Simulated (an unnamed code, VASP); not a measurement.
**ZnAuC4N4: VASP beside the unnamed code**

Contents of INCAR:

```
SYSTEM = ZnAuC4N4
PREC = Accurate
ENCUT = 600
EDIFF = 1E-6
ISMEAR = 0
SIGMA = 0.1
LREAL = .False.
LASPH = .True.
NELM = 100
ALGO = Normal
ISIF = 3
LWAVE = .False.
LCHARG = .False.
GGA = PE
IBRION = 2
NSW = 90
EDIFFG = -0.04
```

The input KPOINTS:

```
regular mesh
0
Gamma
  4 4 4
  0 0 0
```

POSCAR

```
ZnAuC4N4
1.0
    5.8826218900      0.0000000000      0.0000000000
    0.0000000000      5.8826218900      0.0000000000
    0.0000000000      0.0000000000      5.8826218900
Zn C Au N
1 4 1 4
Direct
    0.5000000000      0.5000000000      0.5000000000
    0.1881440800      0.1881440800      0.1881440800
    0.1881440800      0.8118559200      0.8118559200
    0.8118559200      0.1881440800      0.8118559200
    0.8118559200      0.8118559200      0.1881440800
    0.0000000000      0.0000000000      0.0000000000
    0.3029738000      0.3029738000      0.3029738000
    0.3029738000      0.6970262000      0.6970262000
    0.6970262000      0.3029738000      0.6970262000
    0.6970262000      0.6970262000      0.3029738000
```

Input for the unnamed code:

```yaml
crystal:
  lattice:
    - [5.88262189, 0.0, 0.0]
    - [0.0, 5.88262189, 0.0]
    - [0.0, 0.0, 5.88262189]
  atoms:
    - { symbol: Zn, position: [0.5, 0.5, 0.5] }
    - { symbol: C, position: [0.18814408, 0.18814408, 0.18814408] }
    - { symbol: C, position: [0.18814408, 0.81185592, 0.81185592] }
    - { symbol: C, position: [0.81185592, 0.18814408, 0.81185592] }
    - { symbol: C, position: [0.81185592, 0.81185592, 0.18814408] }
    - { symbol: Au, position: [0.0, 0.0, 0.0] }
    - { symbol: "N", position: [0.3029738, 0.3029738, 0.3029738] }
    - { symbol: "N", position: [0.3029738, 0.6970262, 0.6970262] }
    - { symbol: "N", position: [0.6970262, 0.3029738, 0.6970262] }
    - { symbol: "N", position: [0.6970262, 0.6970262, 0.3029738] }
basis:
  ecutwfc: 420
kpoints:
  mp_grid: { grid: [4, 4, 4] }
hamiltonian:
  xc: pbe
scf:
  occupations: { method: gaussian, width: 0.1 }
  lower_state_search: "off"
output:
  forces: true
  stress: true
  eigenvalues: true
relax:
  adjacent_minimum: "off"
  f_tol: 0.04
  max_steps: 70
  cell: { stress_tol: 0.4 }
```

Alike in both runs: task relaxation of cell and atoms; functional PBE; k mesh 4 × 4 × 4; occupations gaussian, width 0.1 eV; no spin polarisation.

|  | VASP | unnamed code |
| --- | --- | --- |
| version | VASP 6.6.1 | unnamed code |
| potentials or method | VASP PAW PBE potentials, release 64 (Zn, C, Au, N) | scalar-relativistic, plane waves, PAW |
| plane-wave cutoff (eV) | 600 | 420 |
| valence electrons in the cell | 59 | 67 |

```tsv
	VASP	unnamed code	unnamed code less VASP
gap on the k mesh at the Fermi level, each at its own relaxed structure (eV)	none	none	-
relaxed volume (Å³/atom)	21.91	21.73	-0.179
relaxed length of the cell vector where the two differ most in proportion (Å)	6.029	6.012	-0.0164
```

A gap of «none» marks a metal or a gap that the smearing closes. VASP's potentials hold 59 valence electrons a cell and the unnamed code's 67, so a difference there can come from the potentials and not from the codes.

Neither program's run includes spin-orbit coupling. Noted on VASP's run: the standard files for N, O and F lose accuracy on very short bonds.

Time and hardware:

|  | VASP | unnamed code |
| --- | --- | --- |
| wall time | not given | 104 s |
| run on | 1 core | 1 thread |
| processor | Intel Xeon 6975P-C (Granite Rapids) | Arm Neoverse N1 |
| launch command | `mpirun -np 1 vasp_std > vasp.out` | `dft run input.yaml --threads 1 --pin off --max-ram 2560MiB --backend cpu --events-out ev --progress --plain --runs-dir out` |

Each run was timed once on a shared host, so it is rough. The unnamed code's time covers its whole relaxation, of 5 steps. The unnamed code was a development build.
